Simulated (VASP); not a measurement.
# BeS in VASP: notebook

Aim: see how the results for BeS move with the level of theory and the settings. Levels: r2SCAN, PBE. Tasks: single point.

Program: VASP 6.6.1. These are calculated values, not measurements. Logs are shortened: lines on timing, memory, paths and dates and some standing lists are left out, and cuts for length are marked.

### Step 1. The cell of the first run

It takes space group I-4m2 (No. 119, tetragonal). The conventional cell has a = 3.339 Å, b = 3.339 Å, c = 4.979 Å, α = 90.00°, β = 90.00°, γ = 90.00°. Within 2.8 Å of Be (site symmetry -4m2) lie 4 S at 2.08 Å. Within 2.8 Å of S (site symmetry -4m2) lie 4 Be at 2.08 Å.

### Step 2. Single point, r2SCAN (epitaxial xy strain -3.0%)

The input, POSCAR:

```
BeS
1.0
    0.0000000000      2.3612770434      2.4893639833
    2.3612770434      0.0000000000      2.4893639833
    2.3612770434      2.3612770434      0.0000000000
Be S
1 1
Direct
    0.0000000000      0.0000000000      0.0000000000
    0.2500000000      0.2500000000      0.2500000000
```

The input, INCAR.step1:

```
SYSTEM = BeS
  PREC = Accurate
  ENCUT = 520
  ISMEAR = 0
  SIGMA = 0.01
  LREAL = .False.
  LASPH = .True.
  NELM = 60
  NBANDS = 11
  GGA = PE
  ALGO = Normal
  EDIFF = 1E-4
  LWAVE = .True.
  LCHARG = .False.
```

The input, INCAR.step2:

```
SYSTEM = BeS
  PREC = Accurate
  ENCUT = 520
  EDIFF = 1E-6
  ISMEAR = 0
  SIGMA = 0.01
  LREAL = .False.
  LASPH = .True.
  NELM = 60
  ALGO = Normal
  ISIF = 2
  LWAVE = .False.
  LCHARG = .True.
  METAGGA = R2SCAN
  LMIXTAU = .True.
  LELF = .True.
  LVHAR = .True.
  NBANDS = 11
  ISTART = 1
```

The input, KPOINTS:

```
Automatic mesh
0
Gamma
  10 10 10
  0 0 0
```

Potentials or basis: VASP PAW PBE potentials, release 64 (Be, S).

The run is started by

```bash
> cat potpaw_PBE.64/Be/POTCAR potpaw_PBE.64/S/POTCAR > POTCAR
> cp INCAR.step1 INCAR
> mpirun -np 1 vasp_std > vasp.out
> cp INCAR.step2 INCAR
> mpirun -np 1 vasp_std > vasp.out
```

OUTCAR:

```text
SYSTEM = BeS
   PREC = Accurate
   ENCUT = 520
   EDIFF = 1E-6
   ISMEAR = 0
   LREAL = .False.
   LASPH = .True.
   NELM = 60
   ISIF = 2
   METAGGA = R2SCAN
   ISTART = 1

 ion  position               nearest neighbor table
   1  0.000  0.000  0.000-   2 2.08   2 2.08   2 2.08   2 2.08
   2  0.250  0.250  0.250-   1 2.08   1 2.08   1 2.08   1 2.08

  LATTYP: Found a body centered tetragonal cell.
 ALAT       =     3.3393500193
 C/A-ratio  =     1.4909272576

  Lattice vectors:

 A1 = (  -2.3612770434,   0.0000000000,   2.4893639833)
 A2 = (   2.3612770434,   0.0000000000,   2.4893639833)
 A3 = (   0.0000000000,   2.3612770434,  -2.4893639833)

Analysis of symmetry for initial positions (statically):
=====================================================================
 Subroutine PRICEL returns:
 Original cell was already a primitive cell.

 Routine SETGRP: Setting up the symmetry group for a
 body centered tetragonal supercell.

 Subroutine GETGRP returns: Found  8 space group operations
 (whereof  8 operations were pure point group operations)
 out of a pool of 16 trial point group operations.

The static configuration has the point symmetry D_2d.

Analysis of symmetry for dynamics (positions and initial velocities):
=====================================================================
 Subroutine PRICEL returns:
 Original cell was already a primitive cell.

 Routine SETGRP: Setting up the symmetry group for a
 body centered tetragonal supercell.

 Subroutine GETGRP returns: Found  8 space group operations
 (whereof  8 operations were pure point group operations)
 out of a pool of 16 trial point group operations.

The dynamic configuration has the point symmetry D_2d.

 Subroutine INISYM returns: Found  8 space group operations
 (whereof  8 operations are pure point group operations),
 and found     1 'primitive' translations

----------------------------------------------------------------------------------------

                                     Primitive cell

  volume of cell :      27.7595

  direct lattice vectors                    reciprocal lattice vectors
     0.000000000  2.361277043  2.489363983    -0.211749825  0.211749825  0.200854517
     2.361277043  0.000000000  2.489363983     0.211749825 -0.211749825  0.200854517
     2.361277043  2.361277043  0.000000000     0.211749825  0.211749825 -0.200854517

  length of vectors
     3.431116774  3.431116774  3.339350019     0.360580800  0.360580800  0.360580800

  position of ions in fractional coordinates (direct lattice)
     0.000000000  0.000000000  0.000000000
     0.250000000  0.250000000  0.250000000

  ion indices of the primitive-cell ions
   primitive index   ion index
                 1           1
                 2           2

----------------------------------------------------------------------------------------

 KPOINTS: Automatic mesh

Automatic generation of k-mesh.
 Grid dimensions read from file:
 generate k-points for:   10   10   10

 Generating k-lattice:

  Cartesian coordinates                     Fractional coordinates (reciprocal lattice)
    -0.021174982  0.021174982  0.020085452     0.100000000  0.000000000  0.000000000
     0.021174982 -0.021174982  0.020085452     0.000000000  0.100000000  0.000000000
     0.021174982  0.021174982 -0.020085452     0.000000000  0.000000000  0.100000000

  Length of vectors
     0.036058080  0.036058080  0.036058080

  Shift w.r.t. Gamma in fractional coordinates (k-lattice)
     0.000000000  0.000000000  0.000000000

 Subroutine IBZKPT returns following result:
 ===========================================

 Found    102 irreducible k-points:

 Following reciprocal coordinates:
            Coordinates               Weight
  0.000000  0.000000  0.000000      1.000000
  0.100000  0.000000  0.000000      8.000000
  0.200000  0.000000  0.000000      8.000000
  0.300000  0.000000  0.000000      8.000000
  0.400000  0.000000  0.000000      8.000000
  0.500000  0.000000  0.000000      4.000000
[... 16 lines left out ...]
  0.300000  0.300000  0.000000      2.000000
  0.400000  0.300000  0.000000      8.000000
 [... further k-points ...]
   k-points           NKPTS =    102   k-points in BZ     NKDIM =    102   number of bands    NBANDS=     11
   number of dos      NEDOS =    301   number of ions     NIONS =      2
   total plane-waves  NPLWV =  21952
   dimension x,y,z NGX =    28 NGY =   28 NGZ =   28
   dimension x,y,z NGXF=    56 NGYF=   56 NGZF=   56
   ions per type =               1   1
   NGX,Y,Z   is equivalent  to a cutoff of  13.57, 13.57, 13.94 a.u.
   NGXF,Y,Z  is equivalent  to a cutoff of  27.13, 27.13, 27.88 a.u.
 SYSTEM =  BeS
   PREC   = accura    normal or accurate (medium, high low for compatibility)
   ISTART =      1    job   : 0-new  1-cont  2-samecut
   ICHARG =      0    charge: 1-file 2-atom 10-const
   ISPIN  =      1    spin polarized calculation?
   LNONCOLLINEAR =      F non collinear calculations
   LSORBIT =      F    spin-orbit coupling
   LASPH  =      T    aspherical Exc in radial PAW
   ENCUT  =  520.0 eV  38.22 Ry    6.18 a.u.   6.38  6.38  6.21*2*pi/ulx,y,z
   NELM   =     60;   NELMIN=  2; NELMDL=  0     # of ELM steps
   EDIFF  = 0.1E-05   stopping-criterion for ELM
   LREAL  =      F    real-space projection
[... 7 lines left out ...]
   TEBEG  =    0.0;   TEEND  =   0.0 temperature during run
   PSTRESS=    0.0 pullay stress
   NELECT =       8.0000    total number of electrons
   NUPDOWN=      -1.0000    fix difference up-down
   EMIN   =  10.00;   EMAX   =-10.00  energy-range for DOS
   EFERMI =   0.00;   METHOD = LEGACY
   ISMEAR =     0;   SIGMA  =   0.01  broadening in eV -4-tet -1-fermi 0-gaus
   EFERMI_NEDOS =   21; number of points for ismear=-14 and -15
   IALGO  =     38    algorithm
   IMIX   =      4    mixing-type and parameters
     AMIX     =   0.40;   BMIX     =  1.00
     AMIX_MAG =   1.60;   BMIX_MAG =  1.00
  volume/ion in A,a.u.               =      13.88        93.67
  Fermi-wavevector in a.u.,A,eV,Ry     =   1.081353  2.043460 15.909616  1.169324
  Thomas-Fermi vector in A             =   2.217367
   LORBIT       =      0    0 simple, 1 ext, 2 COOP (PROOUT), +10 PAW based schemes
   METAGGA = R2SCAN    functional components
   LHFCALC =     F    Hartree Fock is set to
   AEXX    =    0.0000 exact exchange contribution
   IVDW    =     0    specifies the selected vdW correction
   LEPSILON=     F    determine dielectric tensor
   LRPA    =     F    only Hartree local field effects (RPA)
 non-spin polarized calculation
 Gauss-broadening in eV      SIGMA  =   0.01
  energy-cutoff  :      520.00
  volume of cell :       27.76
 maximum number of plane-waves:       765
 NGX is ok and might be reduce to    28
   NGX = 13   NGY = 13   NGZ = 13

 number of electron       8.0000001 magnetization

 Free energy of the ion-electron system (eV)
  ---------------------------------------------------
  ext. energy  EPLUGINS =         0.00000000
  ---------------------------------------------------
  free energy    TOTEN  =       -14.75360197 eV

  energy without entropy =      -14.75360197  energy(sigma->0) =      -14.75360197

 E-fermi :   4.5037     XC(G=0): -10.3030

 val. band max:        4.3691089974   @ k =   0.0000   0.0000   0.0000
 cond. band min:       7.6294723265   @ k =   0.5000   0.0000   0.5000
 fundamental gap:      3.2603633291
 Fermi energy:         4.5037373461

 k-point     1 :       0.0000    0.0000    0.0000
  band No.  band energies     occupation
      1     -10.2305      2.00000
      2       4.0355      2.00000
      3       4.3691      2.00000
      4       4.3691      2.00000
      5      10.5003      0.00000
      6      10.5003      0.00000
      7      10.5543      0.00000
      8      11.1767      0.00000
      9      17.0479      0.00000
     10      18.3586      0.00000
     11      20.4042      0.00000

 k-point     2 :       0.1000    0.0000    0.0000
  band No.  band energies     occupation
      1     -10.1065      2.00000
      2       3.3824      2.00000
      3       4.0127      2.00000
      4       4.2498      2.00000
      5      10.5138      0.00000
      6      10.7618      0.00000
      7      10.8351      0.00000
      8      11.9901      0.00000
      9      16.6411      0.00000
     10      17.7537      0.00000
     11      20.2527      0.00000

 k-point     3 :       0.2000    0.0000    0.0000
  band No.  band energies     occupation
      1      -9.7522      2.00000
      2       1.6825      2.00000
      3       3.6237      2.00000
      4       3.9772      2.00000
      5      10.4684      0.00000
      6      11.3055      0.00000
      7      11.3248      0.00000
      8      13.7177      0.00000
      9      16.3860      0.00000
     10      17.0552      0.00000
     11      19.8950      0.00000

 k-point     4 :       0.3000    0.0000    0.0000
  band No.  band energies     occupation
      1      -9.2335      2.00000
      2      -0.0534      2.00000
      3       3.2456      2.00000
      4       3.6974      2.00000
      5      10.3636      0.00000
      6      11.5002      0.00000
      7      11.6921      0.00000
      8      15.3262      0.00000
      9      17.1775      0.00000
     10      17.3002      0.00000
     11      19.7176      0.00000
[... 239 lines left out ...]
 k-point    22 :      -0.2000    0.2000    0.0000
  band No.  band energies     occupation
      1      -9.0270      2.00000
      2       0.1764      2.00000
      3       1.6321      2.00000
      4       3.7927      2.00000
      5      11.4408      0.00000
      6      12.0510      0.00000
      7      12.1162      0.00000
      8      13.7942      0.00000
      9      15.6788      0.00000
     10      20.1733      0.00000
     11      21.2536      0.00000

 k-point    23 :       0.3000    0.3000    0.0000
  band No.  band energies     occupation
      1      -9.0054      2.00000
      2       0.4294      2.00000
      3       2.4291      2.00000
      4       2.4291      2.00000
      5       9.0324      0.00000
      6      10.8834      0.00000
      7      14.8377      0.00000
      8      14.8377      0.00000
      9      17.3150      0.00000
     10      20.1195      0.00000
     11      22.7987      0.00000

 k-point    24 :       0.4000    0.3000    0.0000
  band No.  band energies     occupation
      1      -8.6157      2.00000
      2      -0.3073      2.00000
      3       1.8158      2.00000
      4       2.2148      2.00000
      5       9.0562      0.00000
      6      10.8767      0.00000
      7      15.3030      0.00000
      8      15.5405      0.00000
      9      19.0280      0.00000
     10      20.6777      0.00000
     11      22.1990      0.00000

 [... further k-points ...]
[... 5 lines left out ...]
  --------------------------------------------------------------------------------------
  -------------------------------------------------------------------------------------
  Total        1.0888328      1.0888328      0.0605910      0.0000000     -0.0000000     -0.0000000
  in kB       62.8433741     62.8433741      3.4970861      0.0000000     -0.0000000     -0.0000000
  external PRESSURE =      43.0612781 kB  Pullay stress =       0.0000000 kB

 VOLUME and BASIS-vectors are now :
 -----------------------------------------------------------------------------
  energy-cutoff  :      520.00
  volume of cell :       27.76
      direct lattice vectors                 reciprocal lattice vectors
     0.000000000  2.361277043  2.489363983    -0.211749825  0.211749825  0.200854517
     2.361277043  0.000000000  2.489363983     0.211749825 -0.211749825  0.200854517
     2.361277043  2.361277043  0.000000000     0.211749825  0.211749825 -0.200854517

 POSITION                                       TOTAL-FORCE (eV/Angst)
 -----------------------------------------------------------------------------------
      0.00000      0.00000      0.00000        -0.000000     -0.000000      0.000000
      1.18064      1.18064      1.24468         0.000000      0.000000      0.000000
 -----------------------------------------------------------------------------------
    total drift:                                0.000000      0.000000      0.000000

  FREE ENERGIE OF THE ION-ELECTRON SYSTEM (eV)
  ---------------------------------------------------
  free  energy   TOTEN  =       -14.7536019744 eV

  energy  without entropy=      -14.7536019744  energy(sigma->0) =      -14.75360197
```

Wall time 73 s (1 thread of Intel Xeon 6975P-C (Granite Rapids), shared host); peak memory 0.17 GiB.

Results:

* Free energy: -14.7536 eV
* Pressure: 4.3 GPa
* Band gap on the k mesh: 3.26 eV, indirect (least direct gap 6.13 eV)

Stress tensor (GPa, compression positive):
```
6.28 0.00 0.00
0.00 6.28 0.00
0.00 0.00 0.35
```

Levels at points of the mesh, in eV from the valence-band top:
| k point | band 1 | band 2 | band 3 | band 4 | band 5 | band 6 | band 7 | band 8 | band 9 |
| --- | --- | --- | --- | --- | --- | --- | --- | --- | --- |
| (0.00, 0.00, 0.00) | -14.60 | -0.33 | 0.00 | 0.00 | 6.13 | 6.13 | 6.19 | 6.81 | 12.68 |
| (0.50, 0.00, 0.00) | -12.84 | -6.25 | -1.48 | -0.93 | 5.83 | 7.03 | 7.28 | 12.12 | 15.47 |
| (0.50, 0.50, 0.00) | -12.43 | -5.69 | -2.61 | -2.61 | 3.71 | 5.58 | 13.97 | 13.97 | 16.55 |
| (0.50, 0.00, 0.50) | -12.15 | -5.32 | -3.11 | -3.01 | 3.26 | 5.09 | 13.59 | 14.03 | 16.70 |

Caveat: the cell differs from its parent crystal (epitaxial xy strain -3.0%); the PAW data sets were made with another functional, which shifts forces and pressure a little.

(Continued in part 2 of 2.)
